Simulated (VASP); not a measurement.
Input of a VASP 6.6.1 run:

File INCAR:

```
SYSTEM = WSeS
PREC = Accurate
ENCUT = 400
EDIFF = 1E-6
ISMEAR = 0
SIGMA = 0.04
LREAL = .FALSE.
LASPH = .TRUE.
NELM = 120
ALGO = Normal
ISIF = 2
LWAVE = .FALSE.
LCHARG = .TRUE.
LDIPOL = .TRUE.
IDIPOL = 3
DIPOL = 0.5 0.5 0.356
GGA = PS
IVDW = 13
LELF = .TRUE.
LVHAR = .TRUE.
LVACPOTAV = .TRUE.
NBANDS = 20
GGA_COMPAT = .FALSE.
NELMDL = -8
```

Contents of KPOINTS:

```
Automatic mesh
0
G
  12 12 1
  0 0 0
```

POSCAR

```
WSeS
1.0
    3.2309825678      0.0000000000      0.0000000000
   -1.6154912839      2.7981129829      0.0000000000
    0.0000000000      0.0000000000     26.0000000000
S W Se
1 1 1
Direct
    0.6666666667      0.3333333333      0.2954868618
    0.3333333333      0.6666666667      0.3540385956
    0.6666666667      0.3333333333      0.4191900154
```

Potentials or basis: VASP PAW PBE potentials, release 64 (S, W_sv, Se).

The run is started by

```bash
$ cat potpaw_PBE.64/S/POTCAR potpaw_PBE.64/W_sv/POTCAR potpaw_PBE.64/Se/POTCAR > POTCAR
$ mpirun -np 1 vasp_std > vasp.out
```

Q: Predict the dispersion energy per atom.

A: -0.181 eV.

Q: What does it give for the band gap on the k mesh?

A: 1.72 eV, direct.

Forces in eV/Å, atoms in the order of the input:
```
S    0.000  0.000 -0.023
W    0.000  0.000 -0.051
Se   0.000  0.000  0.074
```

Caveat: the PAW data sets were made with another functional, which shifts forces and pressure a little; spin-orbit coupling is left out, which moves the levels of the heavy elements.

Timing: the PBEsol+D4 single point behind this (3 atoms in its input) needed 71 s of wall time on one MPI rank of Intel Xeon Platinum 8488C (Sapphire Rapids). The host was shared, so the time is rough.
